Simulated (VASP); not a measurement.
# KTaO3 (Pm-3m) in VASP: a series of runs

Runs on KTaO3. Level: PBEsol. Tasks: relaxation of the atoms.

Program: VASP 6.6.1. These are calculated values, not measurements. Logs are shortened: lines on timing, memory, paths and dates and some standing lists are left out, and cuts for length are marked.

**1. The cell of the first run**

It takes space group Pm-3m (No. 221, cubic). The conventional cell has a = 3.962 Å, b = 3.962 Å, c = 3.962 Å, α = 90.00°, β = 90.00°, γ = 90.00°. Within 3.7 Å of K (site symmetry m-3m) lie 12 O at 2.80 Å and 8 Ta at 3.43 Å. Ta (site symmetry m-3m) has 6 O at 1.98 Å within 2.6 Å. Within 2.6 Å of O (site symmetry 4/mmm) lie 2 Ta at 1.98 Å.

**2. Relaxation of the atoms, PBEsol**

Input file INCAR:

```
SYSTEM = KTaO3
ALGO = Normal
EDIFF = 1E-7
EDIFFG = -0.015
ENCUT = 520
GGA = PS
GGA_COMPAT = .FALSE.
IBRION = 2
ISIF = 2
ISMEAR = -1
LASPH = .TRUE.
LCHARG = .FALSE.
LREAL = .FALSE.
LWAVE = .FALSE.
NELM = 120
NELMIN = 4
NSW = 80
PREC = Accurate
SIGMA = 0.02
```

Input file KPOINTS:

```
k-points
0
G
  6 6 6
  0 0 0
```

Input file POSCAR:

```
KTaO3
1.0
    3.9615320794      0.0000000000      0.0000000000
    0.0000000000      3.9615320794      0.0000000000
    0.0000000000      0.0000000000      3.9615320794
K Ta O
1 1 3
Direct
    0.5000000000      0.5000000000      0.5000000000
    0.0000000000      0.0000000000      0.0000000000
    0.5000000000      0.0000000000      0.0000000000
    0.0000000000      0.5000000000      0.0000000000
    0.0000000000      0.0000000000      0.5000000000
```

Potentials or basis: VASP PAW PBE potentials, release 64 (K_sv, Ta_pv, O).

Command:

```bash
$ cat potpaw_PBE.64/K_sv/POTCAR potpaw_PBE.64/Ta_pv/POTCAR potpaw_PBE.64/O/POTCAR > POTCAR
$ mpirun -np 1 vasp_std > vasp.out
```

OUTCAR:

```text
SYSTEM = KTaO3
   EDIFF = 1E-7
   EDIFFG = -0.015
   ENCUT = 520
   GGA = PS
   IBRION = 2
   ISIF = 2
   ISMEAR = -1
   LASPH = .TRUE.
   LREAL = .FALSE.
   NELM = 120
   NELMIN = 4
   NSW = 80
   PREC = Accurate

 ion  position               nearest neighbor table
   1  0.500  0.500  0.500-   3 2.80   4 2.80   5 2.80   3 2.80   4 2.80   3 2.80   5 2.80   3 2.80
                             4 2.80   5 2.80   4 2.80   5 2.80   2 3.43   2 3.43   2 3.43   2 3.43
   2  0.000  0.000  0.000-   3 1.98   4 1.98   5 1.98   5 1.98   4 1.98   3 1.98   1 3.43   1 3.43
                             1 3.43   1 3.43   1 3.43   1 3.43   1 3.43   1 3.43
   3  0.500  0.000  0.000-   2 1.98   2 1.98   1 2.80   1 2.80   1 2.80   1 2.80
   4  0.000  0.500  0.000-   2 1.98   2 1.98   1 2.80   1 2.80   1 2.80   1 2.80
   5  0.000  0.000  0.500-   2 1.98   2 1.98   1 2.80   1 2.80   1 2.80   1 2.80

  LATTYP: Found a simple cubic cell.
 ALAT       =     3.9615320794

  Lattice vectors:

 A1 = (   3.9615320794,   0.0000000000,   0.0000000000)
 A2 = (   0.0000000000,   3.9615320794,   0.0000000000)
 A3 = (   0.0000000000,   0.0000000000,   3.9615320794)

Analysis of symmetry for initial positions (statically):
=====================================================================
 Subroutine PRICEL returns:
 Original cell was already a primitive cell.

 Routine SETGRP: Setting up the symmetry group for a
 simple cubic supercell.

 Subroutine GETGRP returns: Found 48 space group operations
 (whereof 48 operations were pure point group operations)
 out of a pool of 48 trial point group operations.

The static configuration has the point symmetry O_h .

Analysis of symmetry for dynamics (positions and initial velocities):
=====================================================================
 Subroutine PRICEL returns:
 Original cell was already a primitive cell.

 Routine SETGRP: Setting up the symmetry group for a
 simple cubic supercell.

 Subroutine GETGRP returns: Found 48 space group operations
 (whereof 48 operations were pure point group operations)
 out of a pool of 48 trial point group operations.

The dynamic configuration has the point symmetry O_h .

 Subroutine INISYM returns: Found 48 space group operations
 (whereof 48 operations are pure point group operations),
 and found     1 'primitive' translations

----------------------------------------------------------------------------------------

                                     Primitive cell

  volume of cell :      62.1712

  direct lattice vectors                    reciprocal lattice vectors
     3.961532079  0.000000000  0.000000000     0.252427591  0.000000000  0.000000000
     0.000000000  3.961532079  0.000000000     0.000000000  0.252427591  0.000000000
     0.000000000  0.000000000  3.961532079     0.000000000  0.000000000  0.252427591

  length of vectors
     3.961532079  3.961532079  3.961532079     0.252427591  0.252427591  0.252427591

  position of ions in fractional coordinates (direct lattice)
     0.500000000  0.500000000  0.500000000
     0.000000000  0.000000000  0.000000000
     0.500000000  0.000000000  0.000000000
     0.000000000  0.500000000  0.000000000
     0.000000000  0.000000000  0.500000000

  ion indices of the primitive-cell ions
   primitive index   ion index
                 1           1
                 2           2
                 3           3
                 4           4
                 5           5

----------------------------------------------------------------------------------------

 KPOINTS: k-points

Automatic generation of k-mesh.
 Grid dimensions read from file:
 generate k-points for:    6    6    6

 Generating k-lattice:

  Cartesian coordinates                     Fractional coordinates (reciprocal lattice)
     0.042071265  0.000000000  0.000000000     0.166666667  0.000000000  0.000000000
     0.000000000  0.042071265  0.000000000     0.000000000  0.166666667  0.000000000
     0.000000000  0.000000000  0.042071265     0.000000000  0.000000000  0.166666667

  Length of vectors
     0.042071265  0.042071265  0.042071265

  Shift w.r.t. Gamma in fractional coordinates (k-lattice)
     0.000000000  0.000000000  0.000000000

 Subroutine IBZKPT returns following result:
 ===========================================

 Found     20 irreducible k-points:

 Following reciprocal coordinates:
            Coordinates               Weight
  0.000000  0.000000  0.000000      1.000000
  0.166667  0.000000  0.000000      6.000000
  0.333333  0.000000  0.000000      6.000000
  0.500000  0.000000  0.000000      3.000000
  0.166667  0.166667  0.000000     12.000000
  0.333333  0.166667  0.000000     24.000000
[... 12 lines left out ...]
  0.500000  0.500000  0.333333      6.000000
  0.500000  0.500000  0.500000      1.000000
   k-points           NKPTS =     20   k-points in BZ     NKDIM =     20   number of bands    NBANDS=     23
   number of dos      NEDOS =    301   number of ions     NIONS =      5
   total plane-waves  NPLWV =  27000
   dimension x,y,z NGX =    30 NGY =   30 NGZ =   30
   dimension x,y,z NGXF=    60 NGYF=   60 NGZF=   60
   ions per type =               1   1   3
   NGX,Y,Z   is equivalent  to a cutoff of  12.59, 12.59, 12.59 a.u.
   NGXF,Y,Z  is equivalent  to a cutoff of  25.18, 25.18, 25.18 a.u.
 SYSTEM =  KTaO3
   PREC   = accura    normal or accurate (medium, high low for compatibility)
   ISTART =      0    job   : 0-new  1-cont  2-samecut
   ICHARG =      2    charge: 1-file 2-atom 10-const
   ISPIN  =      1    spin polarized calculation?
   LNONCOLLINEAR =      F non collinear calculations
   LSORBIT =      F    spin-orbit coupling
   LASPH  =      T    aspherical Exc in radial PAW
   ENCUT  =  520.0 eV  38.22 Ry    6.18 a.u.   7.37  7.37  7.37*2*pi/ulx,y,z
   NELM   =    120;   NELMIN=  4; NELMDL= -5     # of ELM steps
   EDIFF  = 0.1E-06   stopping-criterion for ELM
   LREAL  =      F    real-space projection
   EDIFFG = -.1E-01   stopping-criterion for IOM
   NSW    =     80    number of steps for IOM
   IBRION =      2    ionic relax: 0-MD 1-quasi-New 2-CG
   NFREE  =      1    steps in history (QN), initial steepest desc. (CG)
   ISIF   =      2    stress and relaxation
   ISYM   =      2    0-nonsym 1-usesym 2-fastsym
   POTIM  = 0.5000    time-step for ionic-motion
   TEBEG  =    0.0;   TEEND  =   0.0 temperature during run
   PSTRESS=    0.0 pullay stress
   NELECT =      38.0000    total number of electrons
   NUPDOWN=      -1.0000    fix difference up-down
   EMIN   =  10.00;   EMAX   =-10.00  energy-range for DOS
   EFERMI =   0.00;   METHOD = LEGACY
   ISMEAR =    -1;   SIGMA  =   0.02  broadening in eV -4-tet -1-fermi 0-gaus
   EFERMI_NEDOS =   21; number of points for ismear=-14 and -15
   IALGO  =     38    algorithm
   IMIX   =      4    mixing-type and parameters
     AMIX     =   0.40;   BMIX     =  1.00
     AMIX_MAG =   1.60;   BMIX_MAG =  1.00
  volume/ion in A,a.u.               =      12.43        83.91
  Fermi-wavevector in a.u.,A,eV,Ry     =   1.389332  2.625458 26.262574  1.930245
  Thomas-Fermi vector in A             =   2.513373
   LORBIT       =      0    0 simple, 1 ext, 2 COOP (PROOUT), +10 PAW based schemes
   GGA     = PS    functional components
   LHFCALC =     F    Hartree Fock is set to
   AEXX    =    0.0000 exact exchange contribution
   IVDW    =     0    specifies the selected vdW correction
   LEPSILON=     F    determine dielectric tensor
   LRPA    =     F    only Hartree local field effects (RPA)
 conjugate gradient relaxation of ions
 non-spin polarized calculation
  energy-cutoff  :      520.00
  volume of cell :       62.17
 maximum number of plane-waves:      1743
 NGX is ok and might be reduce to    30

 number of electron      37.9999980 magnetization

 Free energy of the ion-electron system (eV)
  ---------------------------------------------------
  ext. energy  EPLUGINS =         0.00000000
  ---------------------------------------------------
  free energy    TOTEN  =       -42.89944498 eV

  energy without entropy =      -42.89944498  energy(sigma->0) =      -42.89944498

 E-fermi :   2.2567     XC(G=0): -11.2464

 val. band max:        1.8028705569   @ k =   0.5000   0.5000   0.5000
 cond. band min:       3.9276598490   @ k =   0.0000   0.0000   0.0000
 fundamental gap:      2.1247892921
 Fermi energy:         2.2567071267

 k-point     1 :       0.0000    0.0000    0.0000
  band No.  band energies     occupation
      1     -32.1731      2.00000
      2     -32.1731      2.00000
      3     -32.1731      2.00000
      4     -25.3011      2.00000
      5     -15.7568      2.00000
      6     -15.0243      2.00000
[... 15 lines left out ...]
     22       3.9277      0.00000
     23       8.4061      0.00000

 k-point     2 :       0.1667    0.0000    0.0000
  band No.  band energies     occupation
      1     -32.1986      2.00000
      2     -32.1721      2.00000
      3     -32.1721      2.00000
      4     -25.2927      2.00000
      5     -15.6867      2.00000
      6     -15.0175      2.00000
[... 15 lines left out ...]
     22       4.7656      0.00000
     23       8.8641      0.00000

 k-point     3 :       0.3333    0.0000    0.0000
  band No.  band energies     occupation
      1     -32.2490      2.00000
      2     -32.1701      2.00000
      3     -32.1701      2.00000
      4     -25.2761      2.00000
      5     -15.6521      2.00000
      6     -15.0046      2.00000
[... 15 lines left out ...]
     22       6.2025      0.00000
     23       8.8388      0.00000
[... 391 lines left out ...]
 k-point    19 :       0.5000    0.5000    0.3333
  band No.  band energies     occupation
      1     -32.2652      2.00000
      2     -32.2652      2.00000
      3     -32.2396      2.00000
      4     -25.2381      2.00000
      5     -14.3666      2.00000
      6     -14.0341      2.00000
[... 15 lines left out ...]
     22       8.4009      0.00000
     23      10.8075      0.00000

 k-point    20 :       0.5000    0.5000    0.5000
  band No.  band energies     occupation
      1     -32.2640      2.00000
      2     -32.2640      2.00000
      3     -32.2640      2.00000
      4     -25.2336      2.00000
      5     -14.0089      2.00000
      6     -14.0089      2.00000
[... 15 lines left out ...]
     22       8.4376      0.00000
     23      10.6580      0.00000

------------------------ aborting loop because EDIFF is reached ----------------------------------------

  FORCE on cell =-STRESS in cart. coord.  units (eV):
  Direction    XX          YY          ZZ          XY          YZ          ZX
  --------------------------------------------------------------------------------------
  -------------------------------------------------------------------------------------
  Total        1.7916909      1.7916909      1.7916909      0.0000000     -0.0000000      0.0000000
  in kB       46.1725796     46.1725796     46.1725796      0.0000000     -0.0000000      0.0000000
  external PRESSURE =      46.1725796 kB  Pullay stress =       0.0000000 kB

 VOLUME and BASIS-vectors are now :
 -----------------------------------------------------------------------------
  energy-cutoff  :      520.00
  volume of cell :       62.17
      direct lattice vectors                 reciprocal lattice vectors
     3.961532079  0.000000000  0.000000000     0.252427591  0.000000000  0.000000000
     0.000000000  3.961532079  0.000000000     0.000000000  0.252427591  0.000000000
     0.000000000  0.000000000  3.961532079     0.000000000  0.000000000  0.252427591

 POSITION                                       TOTAL-FORCE (eV/Angst)
 -----------------------------------------------------------------------------------
      1.98077      1.98077      1.98077         0.000000      0.000000      0.000000
      0.00000      0.00000      0.00000         0.000000      0.000000      0.000000
      1.98077      0.00000      0.00000         0.000000      0.000000      0.000000
      0.00000      1.98077      0.00000         0.000000      0.000000      0.000000
      0.00000      0.00000      1.98077         0.000000      0.000000      0.000000
 -----------------------------------------------------------------------------------
    total drift:                                0.000000     -0.000000      0.000000

  FREE ENERGIE OF THE ION-ELECTRON SYSTEM (eV)
  ---------------------------------------------------
  free  energy   TOTEN  =       -42.8994449824 eV

  energy  without entropy=      -42.8994449824  energy(sigma->0) =      -42.89944498

 reached required accuracy - stopping structural energy minimisation
```

It took 27 s on 1 thread of Oxide Virtual Turin-like, shared host; peak memory 0.15 GiB.

What came out:

```yaml
Free_energy: -42.8994 eV
Pressure_after_relaxing: 4.6 GPa
Band_gap_on_the_k_mesh: 2.12 eV (least direct gap 2.74 eV)
```

Final structure:
```
CELL_PARAMETERS angstrom
3.96153 0.00000 0.00000
0.00000 3.96153 0.00000
0.00000 0.00000 3.96153
ATOMIC_POSITIONS crystal
K 0.50000 0.50000 0.50000
Ta 0.00000 0.00000 0.00000
O 0.50000 0.00000 0.00000
O 0.00000 0.50000 0.00000
O 0.00000 0.00000 0.50000
```

Caveat: the relaxation stopped at its first step, so nothing moved; the PAW data sets were made with another functional, which shifts forces and pressure a little; spin-orbit coupling is left out, which moves the levels of the heavy elements. A k mesh can miss the band edges.

(Continued in part 2 of 2.)
